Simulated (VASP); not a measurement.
Write the native input for VASP 6.6.1 that does the following.

```
Task                   : single point
Functional             : LDA
Potentials or basis    : VASP PAW LDA potentials, release 64 (Ti_sv, C)
Cutoff                 : 520 eV
k mesh                 : 6 × 6 × 1
Occupations            : fermi-dirac, width 0.1 eV
Spin                   : no spin polarisation
Dipole correction      : yes
Further INCAR settings : ALGO = Normal; EDIFF = 1e-06; NBANDS = 37; NELMDL = -8
```

The structure of Ti2C lies in POSCAR:

```
Ti2C
1.0
    3.0813960000      0.0000000000      0.0000000000
   -1.5406980000      2.6685680000      0.0000000000
    0.0000000000      0.0000000000     15.0906254448
Ti C
4 2
Direct
    0.0000000460      0.0000000920      0.4159440222
    0.6666666831      0.3333333662      0.2650652231
    0.6666667751      0.3333335502      0.7349347769
    0.3333334122      0.6666668245      0.5840559778
    0.3333333646      0.6666667291      0.3405046226
    0.0000000937      0.0000001874      0.6594953774
```

These files were run (other wordings do the same):

INCAR

```
  PREC = Accurate
  ENCUT = 520
  EDIFF = 1E-6
  ISMEAR = -1
  SIGMA = 0.1
  LREAL = False
  LASPH = True
  NELM = 120
  ALGO = Normal
  ISIF = 2
  LWAVE = False
  LCHARG = True
  LDIPOL = True
  IDIPOL = 3
  DIPOL = 0.5 0.5 0.500
  LELF = True
  LVHAR = True
  LVACPOTAV = True
  NBANDS = 37
  GGA_COMPAT = False
  NELMDL = -8
```

KPOINTS

```
regular mesh
0
Gamma
  6 6 1
```

Potentials or basis: VASP PAW LDA potentials, release 64 (Ti_sv, C).

The run is started by

```sh
$ cat potpaw_LDA.64/Ti_sv/POTCAR potpaw_LDA.64/C/POTCAR > POTCAR
$ mpirun -np 1 vasp_std > vasp.out
```

It gave:

```
Largest force          : 0.977 eV/Å
Band gap on the k mesh : zero (bands 28 and 29 overlap by 0.38 eV)
```

Caveat: the k points lie up to 0.39 Å⁻¹ apart.

Wall time 58 s on 1 thread of AMD EPYC 7R13, with other jobs on the host, peak memory 0.2 GiB.
